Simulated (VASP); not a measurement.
# SrCl2 (Fm-3m) in VASP: relaxation of cell and atoms with LDA

Aim: the relaxation of cell and atoms of SrCl2 with LDA.

Program: VASP 6.6.1. These are calculated values, not measurements. Logs are shortened: lines on timing, memory, paths and dates and some standing lists are left out, and cuts for length are marked.

## (1) The cell of the first run

It takes space group Fm-3m (No. 225, cubic). The conventional cell has a = 7.038 Å, b = 7.038 Å, c = 7.038 Å, α = 90.00°, β = 90.00°, γ = 90.00°. Within 4.0 Å of Sr (site symmetry m-3m) lie 8 Cl at 3.05 Å. Within 4.0 Å of Cl (site symmetry -43m) lie 4 Sr at 3.05 Å and 6 Cl at 3.52 Å.

## (2) Relaxation of cell and atoms, LDA

INCAR

```
SYSTEM = SrCl2
  PREC = Accurate
  ENCUT = 500
  EDIFF = 1E-7
  ISMEAR = 0
  SIGMA = 0.02
  LREAL = .False.
  LASPH = .True.
  NELM = 120
  ALGO = Normal
  ISIF = 3
  LWAVE = .False.
  LCHARG = .False.
  IBRION = 2
  NSW = 70
  EDIFFG = -0.005
  GGA_COMPAT = .False.
  NELMIN = 4
```

KPOINTS

```
Automatic mesh
0
Gamma
  6 6 6
  0 0 0
```

POSCAR

```
SrCl2
1.0
    0.0000000000      3.5192138339      3.5192138339
    3.5192138339      0.0000000000      3.5192138339
    3.5192138339      3.5192138339      0.0000000000
Sr Cl
1 2
Direct
    0.0000000000      0.0000000000      0.0000000000
    0.2500000000      0.2500000000      0.2500000000
    0.7500000000      0.7500000000      0.7500000000
```

Potentials or basis: VASP PAW LDA potentials, release 64 (Sr_sv, Cl).

Run with:

```bash
> cat potpaw_LDA.64/Sr_sv/POTCAR potpaw_LDA.64/Cl/POTCAR > POTCAR
> mpirun -np 1 vasp_std > vasp.out
```

OUTCAR:

```text
SYSTEM = SrCl2
   PREC = Accurate
   ENCUT = 500
   EDIFF = 1E-7
   ISMEAR = 0
   LREAL = .False.
   LASPH = .True.
   NELM = 120
   ISIF = 3
   IBRION = 2
   NSW = 70
   EDIFFG = -0.005
   NELMIN = 4

 ion  position               nearest neighbor table
   1  0.000  0.000  0.000-   3 3.05   3 3.05   3 3.05   2 3.05   2 3.05   2 3.05   3 3.05   2 3.05

   2  0.250  0.250  0.250-   1 3.05   1 3.05   1 3.05   1 3.05
   3  0.750  0.750  0.750-   1 3.05   1 3.05   1 3.05   1 3.05

  LATTYP: Found a face centered cubic cell.
 ALAT       =     7.0384276678

  Lattice vectors:

 A1 = (   0.0000000000,   3.5192138339,   3.5192138339)
 A2 = (   3.5192138339,   0.0000000000,   3.5192138339)
 A3 = (   3.5192138339,   3.5192138339,   0.0000000000)

Analysis of symmetry for initial positions (statically):
=====================================================================
 Subroutine PRICEL returns:
 Original cell was already a primitive cell.

 Routine SETGRP: Setting up the symmetry group for a
 face centered cubic supercell.

 Subroutine GETGRP returns: Found 48 space group operations
 (whereof 48 operations were pure point group operations)
 out of a pool of 48 trial point group operations.

The static configuration has the point symmetry O_h .

Analysis of symmetry for dynamics (positions and initial velocities):
=====================================================================
 Subroutine PRICEL returns:
 Original cell was already a primitive cell.

 Routine SETGRP: Setting up the symmetry group for a
 face centered cubic supercell.

 Subroutine GETGRP returns: Found 48 space group operations
 (whereof 48 operations were pure point group operations)
 out of a pool of 48 trial point group operations.

The dynamic configuration has the point symmetry O_h .

 Subroutine INISYM returns: Found 48 space group operations
 (whereof 48 operations are pure point group operations),
 and found     1 'primitive' translations

----------------------------------------------------------------------------------------

                                     Primitive cell

  volume of cell :      87.1700

  direct lattice vectors                    reciprocal lattice vectors
     0.000000000  3.519213834  3.519213834    -0.142077186  0.142077186  0.142077186
     3.519213834  0.000000000  3.519213834     0.142077186 -0.142077186  0.142077186
     3.519213834  3.519213834  0.000000000     0.142077186  0.142077186 -0.142077186

  length of vectors
     4.976919933  4.976919933  4.976919933     0.246084906  0.246084906  0.246084906

  position of ions in fractional coordinates (direct lattice)
     0.000000000  0.000000000  0.000000000
     0.250000000  0.250000000  0.250000000
     0.750000000  0.750000000  0.750000000

  ion indices of the primitive-cell ions
   primitive index   ion index
                 1           1
                 2           2
                 3           3

----------------------------------------------------------------------------------------

 KPOINTS: Automatic mesh

Automatic generation of k-mesh.
 Grid dimensions read from file:
 generate k-points for:    6    6    6

 Generating k-lattice:

  Cartesian coordinates                     Fractional coordinates (reciprocal lattice)
    -0.023679531  0.023679531  0.023679531     0.166666667  0.000000000  0.000000000
     0.023679531 -0.023679531  0.023679531     0.000000000  0.166666667  0.000000000
     0.023679531  0.023679531 -0.023679531     0.000000000  0.000000000  0.166666667

  Length of vectors
     0.041014151  0.041014151  0.041014151

  Shift w.r.t. Gamma in fractional coordinates (k-lattice)
     0.000000000  0.000000000  0.000000000

 Subroutine IBZKPT returns following result:
 ===========================================

 Found     16 irreducible k-points:

 Following reciprocal coordinates:
            Coordinates               Weight
  0.000000  0.000000  0.000000      1.000000
  0.166667  0.000000  0.000000      8.000000
  0.333333  0.000000  0.000000      8.000000
  0.500000  0.000000  0.000000      4.000000
  0.166667  0.166667  0.000000      6.000000
  0.333333  0.166667  0.000000     24.000000
[... 8 lines left out ...]
 -0.333333  0.333333  0.166667     24.000000
 -0.333333  0.500000  0.166667     12.000000
   k-points           NKPTS =     16   k-points in BZ     NKDIM =     16   number of bands    NBANDS=     16
   number of dos      NEDOS =    301   number of ions     NIONS =      3
   total plane-waves  NPLWV =  46656
   dimension x,y,z NGX =    36 NGY =   36 NGZ =   36
   dimension x,y,z NGXF=    72 NGYF=   72 NGZF=   72
   ions per type =               1   2
   NGX,Y,Z   is equivalent  to a cutoff of  12.03, 12.03, 12.03 a.u.
   NGXF,Y,Z  is equivalent  to a cutoff of  24.05, 24.05, 24.05 a.u.
 SYSTEM =  SrCl2
   PREC   = accura    normal or accurate (medium, high low for compatibility)
   ISTART =      0    job   : 0-new  1-cont  2-samecut
   ICHARG =      2    charge: 1-file 2-atom 10-const
   ISPIN  =      1    spin polarized calculation?
   LNONCOLLINEAR =      F non collinear calculations
   LSORBIT =      F    spin-orbit coupling
   LASPH  =      T    aspherical Exc in radial PAW
   ENCUT  =  500.0 eV  36.75 Ry    6.06 a.u.   9.07  9.07  9.07*2*pi/ulx,y,z
   NELM   =    120;   NELMIN=  4; NELMDL= -5     # of ELM steps
   EDIFF  = 0.1E-06   stopping-criterion for ELM
   LREAL  =      F    real-space projection
   EDIFFG = -.5E-02   stopping-criterion for IOM
   NSW    =     70    number of steps for IOM
   IBRION =      2    ionic relax: 0-MD 1-quasi-New 2-CG
   NFREE  =      1    steps in history (QN), initial steepest desc. (CG)
   ISIF   =      3    stress and relaxation
   ISYM   =      2    0-nonsym 1-usesym 2-fastsym
   POTIM  = 0.5000    time-step for ionic-motion
   TEBEG  =    0.0;   TEEND  =   0.0 temperature during run
   PSTRESS=    0.0 pullay stress
   NELECT =      24.0000    total number of electrons
   NUPDOWN=      -1.0000    fix difference up-down
   EMIN   =  10.00;   EMAX   =-10.00  energy-range for DOS
   EFERMI =   0.00;   METHOD = LEGACY
   ISMEAR =     0;   SIGMA  =   0.02  broadening in eV -4-tet -1-fermi 0-gaus
   EFERMI_NEDOS =   21; number of points for ismear=-14 and -15
   IALGO  =     38    algorithm
   IMIX   =      4    mixing-type and parameters
     AMIX     =   0.40;   BMIX     =  1.00
     AMIX_MAG =   1.60;   BMIX_MAG =  1.00
  volume/ion in A,a.u.               =      29.06       196.08
  Fermi-wavevector in a.u.,A,eV,Ry     =   1.065016  2.012589 15.432541  1.134260
  Thomas-Fermi vector in A             =   2.200554
   LORBIT       =      0    0 simple, 1 ext, 2 COOP (PROOUT), +10 PAW based schemes
   GGA     = CA    functional components
   LHFCALC =     F    Hartree Fock is set to
   AEXX    =    0.0000 exact exchange contribution
   IVDW    =     0    specifies the selected vdW correction
   LEPSILON=     F    determine dielectric tensor
   LRPA    =     F    only Hartree local field effects (RPA)
 conjugate gradient relaxation of ions
 non-spin polarized calculation
 Gauss-broadening in eV      SIGMA  =   0.02
  energy-cutoff  :      500.00
  volume of cell :       87.17
 maximum number of plane-waves:      2231
   NGX = 19   NGY = 19   NGZ = 19

--------------------------------------- Ionic step        1  -------------------------------------------

 number of electron      24.0000004 magnetization

 Free energy of the ion-electron system (eV)
  ---------------------------------------------------
  ext. energy  EPLUGINS =         0.00000000
  ---------------------------------------------------
  free energy    TOTEN  =       -13.98170735 eV

  energy without entropy =      -13.98170735  energy(sigma->0) =      -13.98170735

 E-fermi :  -0.0810     XC(G=0):  -8.6882

 val. band max:       -0.2118549096   @ k =   0.5000   0.5000   0.0000
 cond. band min:       4.5760817745   @ k =   0.0000   0.0000   0.0000
 fundamental gap:      4.7879366841
 Fermi energy:        -0.0810221344

 k-point     1 :       0.0000    0.0000    0.0000
  band No.  band energies     occupation
      1     -32.9910      2.00000
      2     -15.0798      2.00000
      3     -15.0798      2.00000
      4     -15.0798      2.00000
      5     -13.3669      2.00000
      6     -12.5379      2.00000
[... 8 lines left out ...]
     15       5.6156      0.00000
     16       8.4443      0.00000
[... 342 lines left out ...]
 POSITION                                       TOTAL-FORCE (eV/Angst)
 -----------------------------------------------------------------------------------
      3.41092      3.41092      0.00000        -0.000000     -0.000000     -0.000000
      1.70546      1.70546      1.70546        -0.000000     -0.000000     -0.000000
      5.11638      5.11638      5.11638         0.000000      0.000000      0.000000
 -----------------------------------------------------------------------------------
    total drift:                                0.000000      0.000000      0.000000

  FREE ENERGIE OF THE ION-ELECTRON SYSTEM (eV)
  ---------------------------------------------------
  free  energy   TOTEN  =       -14.0801884226 eV

  energy  without entropy=      -14.0801884226  energy(sigma->0) =      -14.08018842

--------------------------------------- Ionic step        3  -------------------------------------------

 number of electron      23.9999997 magnetization

 Free energy of the ion-electron system (eV)
  ---------------------------------------------------
  ext. energy  EPLUGINS =         0.00000000
  ---------------------------------------------------
  free energy    TOTEN  =       -14.08048978 eV

  energy without entropy =      -14.08048978  energy(sigma->0) =      -14.08048978

 E-fermi :   0.6417     XC(G=0):  -9.1098

 val. band max:        0.4671521604   @ k =   0.5000   0.5000   0.0000
 cond. band min:       5.5658823690   @ k =   0.5000   0.5000   0.0000
 fundamental gap:      5.0987302085
 Fermi energy:         0.6417331173

 k-point     1 :       0.0000    0.0000    0.0000
  band No.  band energies     occupation
      1     -32.0143      2.00000
      2     -14.1521      2.00000
      3     -14.1521      2.00000
      4     -14.1521      2.00000
      5     -13.0098      2.00000
      6     -11.9646      2.00000
[... 8 lines left out ...]
     15       6.2353      0.00000
     16       9.2920      0.00000
[... 305 lines left out ...]
 POSITION                                       TOTAL-FORCE (eV/Angst)
 -----------------------------------------------------------------------------------
      0.00000      0.00000      0.00000         0.000000      0.000000      0.000000
      1.70259      1.70259      1.70259        -0.000000     -0.000000     -0.000000
      5.10777      5.10777      5.10777         0.000000      0.000000      0.000000
 -----------------------------------------------------------------------------------
    total drift:                                0.000000      0.000000      0.000000

  FREE ENERGIE OF THE ION-ELECTRON SYSTEM (eV)
  ---------------------------------------------------
  free  energy   TOTEN  =       -14.0804897850 eV

  energy  without entropy=      -14.0804897850  energy(sigma->0) =      -14.08048978

 reached required accuracy - stopping structural energy minimisation
```

Wall time 39 s (1 thread of Intel Xeon (Emerald Rapids), shared host); peak memory 0.19 GiB.

What came out:

```yaml
Free_energy: -14.0805 eV
Relaxed_volume: 26.32 Å³/atom
Relaxed_cell: a = 4.816 Å, b = 4.816 Å, c = 4.816 Å, α = 60.00°, β = 60.00°, γ = 60.00°
Space_group_after_relaxing_to_0.1_Å: Fm-3m (No. 225)
Energy_gained_by_relaxing: 32.9 meV/atom
Ionic_steps: 3
Pressure_after_relaxing: 0.0 GPa
Band_gap_on_the_k_mesh: 5.10 eV
```

The path:
```
step  energy change (eV)  largest force (eV/Å)  pressure (GPa)  volume (Å³)
   1              0.0000                0.0000           -3.52        87.17
   2             -0.0985                0.0000           -0.23        79.37
   3             -0.0988                0.0000           -0.01        78.97
```

Final structure:
```cif
data_structure
_symmetry_space_group_name_H-M 'P 1'
_symmetry_Int_Tables_number 1
_cell_length_a 4.8156
_cell_length_b 4.8156
_cell_length_c 4.8156
_cell_angle_alpha 60.000
_cell_angle_beta 60.000
_cell_angle_gamma 60.000
_cell_volume 78.97
loop_
_atom_site_label
_atom_site_type_symbol
_atom_site_fract_x
_atom_site_fract_y
_atom_site_fract_z
_atom_site_occupancy
Sr1 Sr 0.00000 0.00000 0.00000 1
Cl1 Cl 0.25000 0.25000 0.25000 1
Cl2 Cl 0.75000 0.75000 0.75000 1
```

Levels at points of the mesh, in eV from the valence-band top:
```csv
k point,band 10,band 11,band 12,band 13,band 14,band 15
"(0.00, 0.00, 0.00)",-0.38,-0.38,-0.38,5.16,5.77,5.77
"(0.50, 0.00, 0.00)",-1.51,-1.18,-1.18,6.48,6.48,7.53
"(0.50, 0.50, 0.00)",-0.48,-0.48,0.00,5.10,7.00,7.51
```
